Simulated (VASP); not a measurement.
# Ca (Fm-3m) in VASP: single point with LDA

Aim: the single point of Ca with LDA.

All numbers are computed with VASP 6.6.1; they aren't measurements. Logs are shortened: lines on timing, memory, paths and dates and some standing lists are left out, and cuts for length are marked.

## 1. The cell of the first run

It takes space group Fm-3m (No. 225, cubic). The conventional cell has a = 5.338 Å, b = 5.338 Å, c = 5.338 Å, α = 90.00°, β = 90.00°, γ = 90.00°. Ca (site symmetry m-3m) has 12 Ca at 3.77 Å within 5.0 Å.

## 2. Single point, LDA

Input file INCAR:

```
SYSTEM = Ca
PREC = Accurate
ENCUT = 500
EDIFF = 1E-6
ISMEAR = 0
SIGMA = 0.1
LREAL = .False.
LASPH = .True.
NELM = 120
ALGO = Normal
ISIF = 2
LWAVE = .False.
LCHARG = .True.
GGA = CA
LELF = .True.
LVHAR = .True.
NBANDS = 11
GGA_COMPAT = .False.
```

Input file KPOINTS:

```
regular mesh
0
Gamma
  14 14 14
  0 0 0
```

Input file POSCAR:

```
Ca
1.0
    0.0000000000      2.6688037257      2.6688037257
    2.6688037257      0.0000000000      2.6688037257
    2.6688037257      2.6688037257      0.0000000000
Ca
1
Direct
    0.0000000000      0.0000000000      0.0000000000
```

Potentials or basis: VASP PAW LDA potentials, release 64 (Ca_sv).

Started as:

```sh
$ cat potpaw_LDA.64/Ca_sv/POTCAR > POTCAR
$ mpirun -np 1 vasp_std > vasp.out
```

OUTCAR:

```text
SYSTEM = Ca
   PREC = Accurate
   ENCUT = 500
   EDIFF = 1E-6
   ISMEAR = 0
   LREAL = .False.
   LASPH = .True.
   NELM = 120
   ISIF = 2
   GGA = CA

 ion  position               nearest neighbor table
   1  0.000  0.000  0.000-

  LATTYP: Found a face centered cubic cell.
 ALAT       =     5.3376074514

  Lattice vectors:

 A1 = (   0.0000000000,   2.6688037257,   2.6688037257)
 A2 = (   2.6688037257,   0.0000000000,   2.6688037257)
 A3 = (   2.6688037257,   2.6688037257,   0.0000000000)

Analysis of symmetry for initial positions (statically):
=====================================================================
 Subroutine PRICEL returns:
 Original cell was already a primitive cell.

 Routine SETGRP: Setting up the symmetry group for a
 face centered cubic supercell.

 Subroutine GETGRP returns: Found 48 space group operations
 (whereof 48 operations were pure point group operations)
 out of a pool of 48 trial point group operations.

The static configuration has the point symmetry O_h .

Analysis of symmetry for dynamics (positions and initial velocities):
=====================================================================
 Subroutine PRICEL returns:
 Original cell was already a primitive cell.

 Routine SETGRP: Setting up the symmetry group for a
 face centered cubic supercell.

 Subroutine GETGRP returns: Found 48 space group operations
 (whereof 48 operations were pure point group operations)
 out of a pool of 48 trial point group operations.

The dynamic configuration has the point symmetry O_h .

 Subroutine INISYM returns: Found 48 space group operations
 (whereof 48 operations are pure point group operations),
 and found     1 'primitive' translations

----------------------------------------------------------------------------------------

                                     Primitive cell

  volume of cell :      38.0172

  direct lattice vectors                    reciprocal lattice vectors
     0.000000000  2.668803726  2.668803726    -0.187349858  0.187349858  0.187349858
     2.668803726  0.000000000  2.668803726     0.187349858 -0.187349858  0.187349858
     2.668803726  2.668803726  0.000000000     0.187349858  0.187349858 -0.187349858

  length of vectors
     3.774258424  3.774258424  3.774258424     0.324499473  0.324499473  0.324499473

  position of ions in fractional coordinates (direct lattice)
     0.000000000  0.000000000  0.000000000

  ion indices of the primitive-cell ions
   primitive index   ion index
                 1           1

----------------------------------------------------------------------------------------

 KPOINTS: regular mesh

Automatic generation of k-mesh.
 Grid dimensions read from file:
 generate k-points for:   14   14   14

 Generating k-lattice:

  Cartesian coordinates                     Fractional coordinates (reciprocal lattice)
    -0.013382133  0.013382133  0.013382133     0.071428571  0.000000000  0.000000000
     0.013382133 -0.013382133  0.013382133     0.000000000  0.071428571  0.000000000
     0.013382133  0.013382133 -0.013382133     0.000000000  0.000000000  0.071428571

  Length of vectors
     0.023178534  0.023178534  0.023178534

  Shift w.r.t. Gamma in fractional coordinates (k-lattice)
     0.000000000  0.000000000  0.000000000

 Subroutine IBZKPT returns following result:
 ===========================================

 Found    104 irreducible k-points:

 Following reciprocal coordinates:
            Coordinates               Weight
  0.000000  0.000000  0.000000      1.000000
  0.071429  0.000000  0.000000      8.000000
  0.142857  0.000000  0.000000      8.000000
  0.214286  0.000000  0.000000      8.000000
  0.285714  0.000000  0.000000      8.000000
  0.357143  0.000000  0.000000      8.000000
[... 16 lines left out ...]
  0.214286  0.142857  0.000000     24.000000
  0.285714  0.142857  0.000000     24.000000
 [... further k-points ...]
   k-points           NKPTS =    104   k-points in BZ     NKDIM =    104   number of bands    NBANDS=     11
   number of dos      NEDOS =    301   number of ions     NIONS =      1
   total plane-waves  NPLWV =  21952
   dimension x,y,z NGX =    28 NGY =   28 NGZ =   28
   dimension x,y,z NGXF=    56 NGYF=   56 NGZF=   56
   ions per type =               1
   NGX,Y,Z   is equivalent  to a cutoff of  12.33, 12.33, 12.33 a.u.
   NGXF,Y,Z  is equivalent  to a cutoff of  24.67, 24.67, 24.67 a.u.
 SYSTEM =  Ca
   PREC   = accura    normal or accurate (medium, high low for compatibility)
   ISTART =      0    job   : 0-new  1-cont  2-samecut
   ICHARG =      2    charge: 1-file 2-atom 10-const
   ISPIN  =      1    spin polarized calculation?
   LNONCOLLINEAR =      F non collinear calculations
   LSORBIT =      F    spin-orbit coupling
   LASPH  =      T    aspherical Exc in radial PAW
   ENCUT  =  500.0 eV  36.75 Ry    6.06 a.u.   6.88  6.88  6.88*2*pi/ulx,y,z
   NELM   =    120;   NELMIN=  2; NELMDL= -5     # of ELM steps
   EDIFF  = 0.1E-05   stopping-criterion for ELM
   LREAL  =      F    real-space projection
   EDIFFG = 0.1E-04   stopping-criterion for IOM
   NSW    =      0    number of steps for IOM
   IBRION =     -1    ionic relax: 0-MD 1-quasi-New 2-CG
   NFREE  =      0    steps in history (QN), initial steepest desc. (CG)
   ISIF   =      2    stress and relaxation
   ISYM   =      2    0-nonsym 1-usesym 2-fastsym
   POTIM  = 0.5000    time-step for ionic-motion
   TEBEG  =    0.0;   TEEND  =   0.0 temperature during run
   PSTRESS=    0.0 pullay stress
   NELECT =      10.0000    total number of electrons
   NUPDOWN=      -1.0000    fix difference up-down
   EMIN   =  10.00;   EMAX   =-10.00  energy-range for DOS
   EFERMI =   0.00;   METHOD = LEGACY
   ISMEAR =     0;   SIGMA  =   0.10  broadening in eV -4-tet -1-fermi 0-gaus
   EFERMI_NEDOS =   21; number of points for ismear=-14 and -15
   IALGO  =     38    algorithm
   IMIX   =      4    mixing-type and parameters
     AMIX     =   0.40;   BMIX     =  1.00
     AMIX_MAG =   1.60;   BMIX_MAG =  1.00
  volume/ion in A,a.u.               =      38.02       256.55
  Fermi-wavevector in a.u.,A,eV,Ry     =   1.048934  1.982198 14.969983  1.100263
  Thomas-Fermi vector in A             =   2.183876
   LORBIT       =      0    0 simple, 1 ext, 2 COOP (PROOUT), +10 PAW based schemes
   GGA     = CA    functional components
   LHFCALC =     F    Hartree Fock is set to
   AEXX    =    0.0000 exact exchange contribution
   IVDW    =     0    specifies the selected vdW correction
   LEPSILON=     F    determine dielectric tensor
   LRPA    =     F    only Hartree local field effects (RPA)
 non-spin polarized calculation
 Gauss-broadening in eV      SIGMA  =   0.10
  energy-cutoff  :      500.00
  volume of cell :       38.02
 maximum number of plane-waves:       982
   NGX = 13   NGY = 13   NGZ = 13

 number of electron      10.0000003 magnetization

 Free energy of the ion-electron system (eV)
  ---------------------------------------------------
  ext. energy  EPLUGINS =         0.00000000
  ---------------------------------------------------
  free energy    TOTEN  =        -2.20903914 eV

  energy without entropy =       -2.20216361  energy(sigma->0) =       -2.20560138

 E-fermi :   2.2199     XC(G=0):  -8.3084

 val. band max:        2.2175720817   @ k =  -0.3571   0.3571   0.0714
 cond. band min:       2.2422540158   @ k =   0.5000   0.0714   0.0000
 fundamental gap:      0.0246819341
 Fermi energy:         2.2199438480

 k-point     1 :       0.0000    0.0000    0.0000
  band No.  band energies     occupation
      1     -39.1182      2.00000
      2     -20.3083      2.00000
      3     -20.3083      2.00000
      4     -20.3083      2.00000
      5      -1.9928      2.00000
      6       4.5570      0.00000
      7       4.5570      0.00000
      8       4.5570      0.00000
      9       5.7641      0.00000
     10       5.7641      0.00000
     11      11.8730      0.00000

 k-point     2 :       0.0714    0.0000    0.0000
  band No.  band energies     occupation
      1     -39.1170      2.00000
      2     -20.3190      2.00000
      3     -20.3097      2.00000
      4     -20.3097      2.00000
      5      -1.8967      2.00000
      6       4.4555      0.00000
      7       4.5952      0.00000
      8       4.5952      0.00000
      9       5.7306      0.00000
     10       5.7306      0.00000
     11      12.0070      0.00000

 k-point     3 :       0.1429    0.0000    0.0000
  band No.  band energies     occupation
      1     -39.1137      2.00000
      2     -20.3488      2.00000
      3     -20.3137      2.00000
      4     -20.3137      2.00000
      5      -1.6142      2.00000
      6       4.1844      0.00000
      7       4.6823      0.00000
      8       4.6823      0.00000
      9       5.6701      0.00000
     10       5.6701      0.00000
     11      12.0010      0.00000

 k-point     4 :       0.2143    0.0000    0.0000
  band No.  band energies     occupation
      1     -39.1090      2.00000
      2     -20.3915      2.00000
      3     -20.3194      2.00000
      4     -20.3194      2.00000
      5      -1.1633      2.00000
      6       3.8120      0.00000
      7       4.7298      0.00000
      8       4.7298      0.00000
      9       5.6973      0.00000
     10       5.6973      0.00000
     11      10.8604      0.00000

 k-point     5 :       0.2857    0.0000    0.0000
  band No.  band energies     occupation
      1     -39.1037      2.00000
      2     -20.4384      2.00000
      3     -20.3258      2.00000
      4     -20.3258      2.00000
      5      -0.5757      2.00000
      6       3.3924      0.00000
      7       4.6693      0.00000
      8       4.6693      0.00000
      9       5.8947      0.00000
     10       5.8947      0.00000
     11       9.7413      0.00000
[... 211 lines left out ...]
 k-point    21 :      -0.0714    0.0714    0.0000
  band No.  band energies     occupation
      1     -39.1152      2.00000
      2     -20.3338      2.00000
      3     -20.3160      2.00000
      4     -20.3103      2.00000
      5      -1.7385      2.00000
      6       4.3046      0.00000
      7       4.6377      0.00000
      8       4.6628      0.00000
      9       5.5999      0.00000
     10       5.7685      0.00000
     11      12.1849      0.00000

 k-point    22 :       0.1429    0.1429    0.0000
  band No.  band energies     occupation
      1     -39.1123      2.00000
      2     -20.3477      2.00000
      3     -20.3227      2.00000
      4     -20.3227      2.00000
      5      -1.4899      2.00000
      6       4.0822      0.00000
      7       4.7745      0.00000
      8       4.7745      0.00000
      9       5.2634      0.00000
     10       5.8985      0.00000
     11      12.5263      0.00000

 k-point    23 :       0.2143    0.1429    0.0000
  band No.  band energies     occupation
      1     -39.1087      2.00000
      2     -20.3754      2.00000
      3     -20.3299      2.00000
      4     -20.3282      2.00000
      5      -1.1591      2.00000
      6       3.8369      0.00000
      7       4.7867      0.00000
      8       4.8813      0.00000
      9       5.1594      0.00000
     10       5.9677      0.00000
     11      11.8869      0.00000

 k-point    24 :       0.2857    0.1429    0.0000
  band No.  band energies     occupation
      1     -39.1041      2.00000
      2     -20.4136      2.00000
      3     -20.3370      2.00000
      4     -20.3348      2.00000
      5      -0.6730      2.00000
      6       3.5336      0.00000
      7       4.5378      0.00000
      8       4.9219      0.00000
      9       5.4084      0.00000
     10       6.1060      0.00000
     11      10.6409      0.00000

 [... further k-points ...]

------------------------ aborting loop because EDIFF is reached ----------------------------------------

  FORCE on cell =-STRESS in cart. coord.  units (eV):
  Direction    XX          YY          ZZ          XY          YZ          ZX
  --------------------------------------------------------------------------------------
  -------------------------------------------------------------------------------------
  Total       -0.0052919     -0.0052919     -0.0052919     -0.0000000      0.0000000     -0.0000000
  in kB       -0.2230206     -0.2230206     -0.2230206     -0.0000000      0.0000000     -0.0000000
  external PRESSURE =      -0.2230206 kB  Pullay stress =       0.0000000 kB

 VOLUME and BASIS-vectors are now :
 -----------------------------------------------------------------------------
  energy-cutoff  :      500.00
  volume of cell :       38.02
      direct lattice vectors                 reciprocal lattice vectors
     0.000000000  2.668803726  2.668803726    -0.187349858  0.187349858  0.187349858
     2.668803726  0.000000000  2.668803726     0.187349858 -0.187349858  0.187349858
     2.668803726  2.668803726  0.000000000     0.187349858  0.187349858 -0.187349858

 POSITION                                       TOTAL-FORCE (eV/Angst)
 -----------------------------------------------------------------------------------
      0.00000      0.00000      0.00000         0.000000      0.000000      0.000000
 -----------------------------------------------------------------------------------
    total drift:                               -0.000000     -0.000000     -0.000000

  FREE ENERGIE OF THE ION-ELECTRON SYSTEM (eV)
  ---------------------------------------------------
  free  energy   TOTEN  =        -2.2090391444 eV

  energy  without entropy=       -2.2021636131  energy(sigma->0) =       -2.20560138
```

It took 23 s on 1 thread of Intel Xeon (Emerald Rapids), shared host; peak memory 0.16 GiB.

Results:

| Item | Value |
| --- | --- |
| Free energy | -2.2090 eV |
| Pressure | 0.0 GPa |
| Band gap on the k mesh | zero (bands 5 and 6 overlap by 0.10 eV) |

Levels at points of the mesh, in eV from the Fermi level:
| k point | band 3 | band 4 | band 5 | band 6 | band 7 | band 8 |
| --- | --- | --- | --- | --- | --- | --- |
| (0.00, 0.00, 0.00) | -22.53 | -22.53 | -4.21 | 2.34 | 2.34 | 2.34 |
| (0.50, 0.00, 0.00) | -22.56 | -22.56 | -1.09 | -0.01 | 2.22 | 2.22 |
| (0.50, 0.50, 0.00) | -22.60 | -22.60 | -0.61 | 0.42 | 1.20 | 4.32 |

The gap in the log of VASP goes by the Fermi energy; the results here count the filled bands.